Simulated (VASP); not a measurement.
# ZrO2 (Fm-3m) in VASP: molecular dynamics with PBE+D3(BJ)

Aim: the molecular dynamics of ZrO2 with PBE+D3(BJ).

All numbers are computed with VASP 6.6.1; they aren't measurements. Logs are shortened: lines on timing, memory, paths and dates and some standing lists are left out, and cuts for length are marked.

## (1) The cell of the first run

It takes space group Fm-3m (No. 225, cubic). The conventional cell has a = 5.254 Å, b = 5.254 Å, c = 5.254 Å, α = 90.00°, β = 90.00°, γ = 90.00°. Zr (site symmetry m-3m) has 8 O at 2.28 Å within 3.0 Å. Within 3.0 Å of O (site symmetry -43m) lie 4 Zr at 2.28 Å and 6 O at 2.63 Å.

## (2) Molecular dynamics, PBE+D3(BJ)

Contents of INCAR:

```
PREC = Normal
ENCUT = 440
EDIFF = 1E-5
ISMEAR = -1
SIGMA = 0.3
LREAL = F
LASPH = T
NELM = 120
ALGO = Normal
ISIF = 2
LWAVE = F
LCHARG = F
GGA = PE
IVDW = 12
IBRION = 0
NSW = 40
POTIM = 1.12
TEBEG = 7000.0
TEEND = 7000.0
ISYM = 0
NELMIN = 4
RANDOM_SEED = 938457 0 0
MDALGO = 1
ANDERSEN_PROB = 0.0
GGA_COMPAT = F
MAXMIX = 40
```

Contents of KPOINTS:

```
Automatic mesh
0
Gamma
  2 2 2
```

Contents of POSCAR:

```
ZrO2
1.0
    5.2543060000      0.0000000000      0.0000000000
    0.0000000000      5.2543060000      0.0000000000
    0.0000000000      0.0000000000      5.2543060000
Zr O
4 8
Direct
    0.0000000000      0.0000000000      0.0000000000
    0.5000000000      0.5000000000      0.0000000000
    0.5000000000      0.0000000000      0.5000000000
    0.0000000000      0.5000000000      0.5000000000
    0.2500000000      0.2500000000      0.2500000000
    0.7500000000      0.7500000000      0.7500000000
    0.7500000000      0.7500000000      0.2500000000
    0.2500000000      0.2500000000      0.7500000000
    0.7500000000      0.2500000000      0.7500000000
    0.2500000000      0.7500000000      0.2500000000
    0.2500000000      0.7500000000      0.7500000000
    0.7500000000      0.2500000000      0.2500000000
```

Potentials or basis: VASP PAW PBE potentials, release 64 (Zr_sv, O).

On the command line:

```bash
$ cat potpaw_PBE.64/Zr_sv/POTCAR potpaw_PBE.64/O/POTCAR > POTCAR
$ mpirun -np 1 vasp_std > vasp.out
```

OUTCAR:

```text
PREC = Normal
   ENCUT = 440
   EDIFF = 1E-5
   ISMEAR = -1
   LREAL = F
   LASPH = T
   NELM = 120
   ISIF = 2
   GGA = PE
   IVDW = 12
   IBRION = 0
   NSW = 40
   POTIM = 1.12
   TEBEG = 7000.0
   ISYM = 0
   NELMIN = 4
 IVDW          = 12

 ion  position               nearest neighbor table
   1  0.000  0.000  0.000-   5 2.28   6 2.28   7 2.28   8 2.28   9 2.28  10 2.28  11 2.28  12 2.28
                             4 3.72   2 3.72   3 3.72   3 3.72   4 3.72   2 3.72   4 3.72   4 3.72
   2  0.500  0.500  0.000-   5 2.28   6 2.28   7 2.28   8 2.28   9 2.28  10 2.28  11 2.28  12 2.28
                             4 3.72   1 3.72   3 3.72   3 3.72   4 3.72   1 3.72   3 3.72   3 3.72
   3  0.500  0.000  0.500-   5 2.28   6 2.28   7 2.28   8 2.28   9 2.28  10 2.28  11 2.28  12 2.28
                             4 3.72   1 3.72   2 3.72   1 3.72   2 3.72   2 3.72   4 3.72   2 3.72
   4  0.000  0.500  0.500-   5 2.28   6 2.28   7 2.28   8 2.28   9 2.28  10 2.28  11 2.28  12 2.28
                             3 3.72   1 3.72   2 3.72   1 3.72   2 3.72   1 3.72   3 3.72   1 3.72
   5  0.250  0.250  0.250-   1 2.28   2 2.28   3 2.28   4 2.28
   6  0.750  0.750  0.750-   1 2.28   2 2.28   3 2.28   4 2.28
   7  0.750  0.750  0.250-   1 2.28   2 2.28   3 2.28   4 2.28
   8  0.250  0.250  0.750-   1 2.28   2 2.28   3 2.28   4 2.28
   9  0.750  0.250  0.750-   1 2.28   2 2.28   3 2.28   4 2.28
  10  0.250  0.750  0.250-   1 2.28   2 2.28   3 2.28   4 2.28
  11  0.250  0.750  0.750-   1 2.28   2 2.28   3 2.28   4 2.28
  12  0.750  0.250  0.250-   1 2.28   2 2.28   3 2.28   4 2.28

IMPORTANT INFORMATION: All symmetrisations will be switched off!
NOSYMM: (Re-)initialisation of all symmetry stuff for point group C_1.

----------------------------------------------------------------------------------------

                                     Primitive cell

  volume of cell :     145.0595

  direct lattice vectors                    reciprocal lattice vectors
     5.254306000  0.000000000  0.000000000     0.190320092  0.000000000  0.000000000
     0.000000000  5.254306000  0.000000000     0.000000000  0.190320092  0.000000000
     0.000000000  0.000000000  5.254306000     0.000000000  0.000000000  0.190320092

  length of vectors
     5.254306000  5.254306000  5.254306000     0.190320092  0.190320092  0.190320092

  position of ions in fractional coordinates (direct lattice)
     0.000000000  0.000000000  0.000000000
     0.500000000  0.500000000  0.000000000
     0.500000000  0.000000000  0.500000000
     0.000000000  0.500000000  0.500000000
     0.250000000  0.250000000  0.250000000
     0.750000000  0.750000000  0.750000000
     0.750000000  0.750000000  0.250000000
     0.250000000  0.250000000  0.750000000
     0.750000000  0.250000000  0.750000000
     0.250000000  0.750000000  0.250000000
     0.250000000  0.750000000  0.750000000
     0.750000000  0.250000000  0.250000000

  ion indices of the primitive-cell ions
   primitive index   ion index
                 1           1
                 2           2
                 3           3
                 4           4
                 5           5
                 6           6
                 7           7
                 8           8
                 9           9
                10          10
                11          11
                12          12

----------------------------------------------------------------------------------------

 KPOINTS: Automatic mesh

Automatic generation of k-mesh.
 Grid dimensions read from file:
 generate k-points for:    2    2    2

 Generating k-lattice:

  Cartesian coordinates                     Fractional coordinates (reciprocal lattice)
     0.095160046  0.000000000  0.000000000     0.500000000  0.000000000  0.000000000
     0.000000000  0.095160046  0.000000000     0.000000000  0.500000000  0.000000000
     0.000000000  0.000000000  0.095160046     0.000000000  0.000000000  0.500000000

  Length of vectors
     0.095160046  0.095160046  0.095160046

  Shift w.r.t. Gamma in fractional coordinates (k-lattice)
     0.000000000  0.000000000  0.000000000

 Subroutine IBZKPT returns following result:
 ===========================================

 Found      8 irreducible k-points:

 Following reciprocal coordinates:
            Coordinates               Weight
  0.000000  0.000000  0.000000      1.000000
  0.500000  0.000000  0.000000      1.000000
  0.000000  0.500000  0.000000      1.000000
  0.000000  0.000000  0.500000      1.000000
  0.500000  0.500000  0.000000      1.000000
  0.000000  0.500000  0.500000      1.000000
  0.500000  0.000000  0.500000      1.000000
  0.500000  0.500000  0.500000      1.000000
   k-points           NKPTS =      8   k-points in BZ     NKDIM =      8   number of bands    NBANDS=     57
   number of dos      NEDOS =    301   number of ions     NIONS =     12
   total plane-waves  NPLWV =  21952
   dimension x,y,z NGX =    28 NGY =   28 NGZ =   28
   dimension x,y,z NGXF=    56 NGYF=   56 NGZF=   56
   ions per type =               4   8
   NGX,Y,Z   is equivalent  to a cutoff of   8.86,  8.86,  8.86 a.u.
   NGXF,Y,Z  is equivalent  to a cutoff of  17.72, 17.72, 17.72 a.u.
 SYSTEM =  unknown system
   PREC   = normal    normal or accurate (medium, high low for compatibility)
   ISTART =      0    job   : 0-new  1-cont  2-samecut
   ICHARG =      2    charge: 1-file 2-atom 10-const
   ISPIN  =      1    spin polarized calculation?
   LNONCOLLINEAR =      F non collinear calculations
   LSORBIT =      F    spin-orbit coupling
   LASPH  =      T    aspherical Exc in radial PAW
   ENCUT  =  440.0 eV  32.34 Ry    5.69 a.u.   8.99  8.99  8.99*2*pi/ulx,y,z
   NELM   =    120;   NELMIN=  4; NELMDL= -5     # of ELM steps
   EDIFF  = 0.1E-04   stopping-criterion for ELM
   LREAL  =      F    real-space projection
   EDIFFG = 0.1E-03   stopping-criterion for IOM
   NSW    =     40    number of steps for IOM
   IBRION =      0    ionic relax: 0-MD 1-quasi-New 2-CG
   NFREE  =      0    steps in history (QN), initial steepest desc. (CG)
   ISIF   =      2    stress and relaxation
   ISYM   =      0    0-nonsym 1-usesym 2-fastsym
   POTIM  = 1.1200    time-step for ionic-motion
   TEBEG  = 7000.0;   TEEND  =7000.0 temperature during run
   PSTRESS=    0.0 pullay stress
   NELECT =      96.0000    total number of electrons
   NUPDOWN=      -1.0000    fix difference up-down
   EMIN   =  10.00;   EMAX   =-10.00  energy-range for DOS
   EFERMI =   0.00;   METHOD = LEGACY
   ISMEAR =    -1;   SIGMA  =   0.30  broadening in eV -4-tet -1-fermi 0-gaus
   EFERMI_NEDOS =   21; number of points for ismear=-14 and -15
   IALGO  =     38    algorithm
   IMIX   =      4    mixing-type and parameters
     AMIX     =   0.40;   BMIX     =  1.00
     AMIX_MAG =   1.60;   BMIX_MAG =  1.00
  volume/ion in A,a.u.               =      12.09        81.58
  Fermi-wavevector in a.u.,A,eV,Ry     =   1.426647  2.695972 27.692235  2.035322
  Thomas-Fermi vector in A             =   2.546902
   LORBIT       =      0    0 simple, 1 ext, 2 COOP (PROOUT), +10 PAW based schemes
   GGA     = PE    functional components
   LHFCALC =     F    Hartree Fock is set to
   AEXX    =    0.0000 exact exchange contribution
   IVDW    =    12    specifies the selected vdW correction
   LEPSILON=     F    determine dielectric tensor
   LRPA    =     F    only Hartree local field effects (RPA)
 molecular dynamics for ions
 non-spin polarized calculation
  energy-cutoff  :      440.00
  volume of cell :      145.06
 maximum number of plane-waves:      3112
   NGX = 17   NGY = 17   NGZ = 17

--------------------------------------- Ionic step        1  -------------------------------------------

 number of electron      95.9999511 magnetization

 Free energy of the ion-electron system (eV)
  ---------------------------------------------------
  ext. energy  EPLUGINS =         0.00000000
  ---------------------------------------------------
  free energy    TOTEN  =      -113.51224502 eV

  energy without entropy =     -113.44275167  energy(sigma->0) =     -113.47749835

------------------------ aborting loop because EDIFF is reached ----------------------------------------

 Edisp (eV)   -2.90158

 E8    (eV) :    -1.2390

  FORCE on cell =-STRESS in cart. coord.  units (eV):
  Direction    XX          YY          ZZ          XY          YZ          ZX
  --------------------------------------------------------------------------------------
  -------------------------------------------------------------------------------------
  Total     -18.24947   -18.24973   -18.24979     0.00003    -0.00006     0.00007
  in kB    -201.56478  -201.56773  -201.56836     0.00031    -0.00071     0.00079
  external pressure =     -201.57 kB  Pullay stress =        0.00 kB

 VOLUME and BASIS-vectors are now :
 -----------------------------------------------------------------------------
  energy-cutoff  :      440.00
  volume of cell :      145.06
      direct lattice vectors                 reciprocal lattice vectors
     5.254306000  0.000000000  0.000000000     0.190320092  0.000000000  0.000000000
     0.000000000  5.254306000  0.000000000     0.000000000  0.190320092  0.000000000
     0.000000000  0.000000000  5.254306000     0.000000000  0.000000000  0.190320092
[... 142 lines left out ...]
  energy  without entropy=     -116.1758483046  energy(sigma->0) =     -116.21160952

  ENERGY OF THE ELECTRON-ION-THERMOSTAT SYSTEM (eV)
  ---------------------------------------------------
% ion-electron   TOTEN  =      -116.247371  see above
  kinetic energy EKIN   =         9.786239
  kin. lattice  EKIN_LAT=         0.000000  (temperature 6882.66 K)
  nose potential ES     =         0.000000
  nose kinetic   EPS    =         0.000000
  ---------------------------------------------------
  total energy   ETOTAL =      -106.461132 eV

[... ionic steps 4 to 37 ...]

--------------------------------------- Ionic step       38  -------------------------------------------

 number of electron      95.9999975 magnetization

------------------------ aborting loop because EDIFF is reached ----------------------------------------

 Edisp (eV)   -2.91760

 E8    (eV) :    -1.2502

  FORCE on cell =-STRESS in cart. coord.  units (eV):
  Direction    XX          YY          ZZ          XY          YZ          ZX
  --------------------------------------------------------------------------------------
  -------------------------------------------------------------------------------------
  Total       7.40250     3.54366     1.51717     0.17574    -2.68353     4.33062
  in kB      81.76041    39.13958    16.75705     1.94102   -29.63949    47.83160
  external pressure =       45.89 kB  Pullay stress =        0.00 kB
[... 93 lines left out ...]
  ENERGY OF THE ELECTRON-ION-THERMOSTAT SYSTEM (eV)
  ---------------------------------------------------
% ion-electron   TOTEN  =      -110.583384  see above
  kinetic energy EKIN   =         4.122817
  kin. lattice  EKIN_LAT=         0.000000  (temperature 2899.58 K)
  nose potential ES     =         0.000000
  nose kinetic   EPS    =         0.000000
  ---------------------------------------------------
  total energy   ETOTAL =      -106.460567 eV

--------------------------------------- Ionic step       40  -------------------------------------------

 number of electron      96.0000056 magnetization

 Free energy of the ion-electron system (eV)
  ---------------------------------------------------
  ext. energy  EPLUGINS =         0.00000000
  ---------------------------------------------------
  free energy    TOTEN  =      -107.42518339 eV

  energy without entropy =     -107.35618534  energy(sigma->0) =     -107.39068437

 E-fermi :   7.5346     XC(G=0): -11.2044

 val. band max:        6.1372267231   @ k =   0.0000   0.0000   0.5000
 cond. band min:       8.7127975956   @ k =   0.0000   0.0000   0.5000
 fundamental gap:      2.5755708725
 Fermi energy:         7.5345926895

 k-point     1 :       0.0000    0.0000    0.0000
  band No.  band energies     occupation
      1     -42.3206      2.00000
      2     -42.1190      2.00000
      3     -42.0224      2.00000
      4     -40.9997      2.00000
      5     -20.9340      2.00000
      6     -20.7113      2.00000
[... 512 lines left out ...]
  FREE ENERGIE OF THE ION-ELECTRON SYSTEM (eV)
  ---------------------------------------------------
  free  energy   TOTEN  =      -110.3435869736 eV

  energy  without entropy=     -110.2745889224  energy(sigma->0) =     -110.30908795

  ENERGY OF THE ELECTRON-ION-THERMOSTAT SYSTEM (eV)
  ---------------------------------------------------
% ion-electron   TOTEN  =      -110.343587  see above
  kinetic energy EKIN   =         3.886675
  kin. lattice  EKIN_LAT=         0.000000  (temperature 2733.50 K)
  nose potential ES     =         0.000000
  nose kinetic   EPS    =         0.000000
  ---------------------------------------------------
  total energy   ETOTAL =      -106.456912 eV
```

It took 12 min on 1 thread of Intel Xeon Platinum 8259CL at 2.50GHz (Skylake/Cascade Lake), shared host; peak memory 0.26 GiB.

What came out:

```yaml
Dispersion_energy_per_atom: -0.243 eV
```

The path:
```csv
step,potential energy change (eV),largest force (eV/Å),pressure (GPa),volume (Å³),temperature (K)
1,0.0000,0.0001,-20.16,145.06,7000
2,0.0413,0.4799,-20.04,145.06,6971
3,0.1665,0.9512,-19.47,145.06,6883
4,0.3755,1.4335,-18.55,145.06,6736
5,0.6666,1.9195,-17.24,145.06,6531
6,1.0359,2.4137,-15.62,145.06,6271
7,1.4771,2.9217,-13.60,145.06,5961
8,1.9798,3.4422,-11.35,145.06,5608
9,2.5289,4.2850,-8.83,145.06,5223
10,3.1033,5.3352,-6.10,145.06,4819
11,3.6759,6.4725,-3.47,145.06,4418
12,4.2146,7.6208,-0.84,145.06,4040
13,4.6843,8.7025,1.45,145.06,3711
14,5.0510,9.6153,3.51,145.06,3454
15,5.2886,10.2836,5.14,145.06,3288
16,5.3837,10.6252,6.31,145.06,3220
17,5.3409,10.6212,6.88,145.06,3250
18,5.1829,10.2949,7.03,145.06,3359
19,4.9469,9.7110,6.86,145.06,3523
20,4.6767,8.9608,6.31,145.06,3711
21,4.4148,8.1426,5.66,145.06,3894
22,4.1942,7.3427,4.94,145.06,4048
23,4.0342,6.6223,4.18,145.06,4161
24,3.9403,6.6901,3.44,145.06,4227
25,3.9065,7.1605,2.81,145.06,4251
26,3.9199,7.3987,2.16,145.06,4243
27,3.9665,7.3671,1.58,145.06,4210
28,4.0338,7.0639,1.09,145.06,4163
29,4.1138,6.5051,0.66,145.06,4107
30,4.2029,5.8332,0.29,145.06,4044
31,4.3004,6.0310,0.15,145.06,3976
32,4.4079,6.1807,0.13,145.06,3900
33,4.5290,6.2577,0.25,145.06,3814
34,4.6691,6.2393,0.68,145.06,3715
35,4.8357,6.1139,1.30,145.06,3598
36,5.0370,5.8798,2.17,145.06,3456
37,5.2773,5.5857,3.28,145.06,3286
38,5.5503,7.3339,4.59,145.06,3095
39,5.8304,9.7576,5.95,145.06,2900
40,6.0702,11.9608,7.22,145.06,2733
```

Caveat: the k points lie up to 0.60 Å⁻¹ apart; the cutoff is under 1.25 times the usual one of these potentials, so pressure, stress and relaxed cells hold a basis-set (Pulay) error.
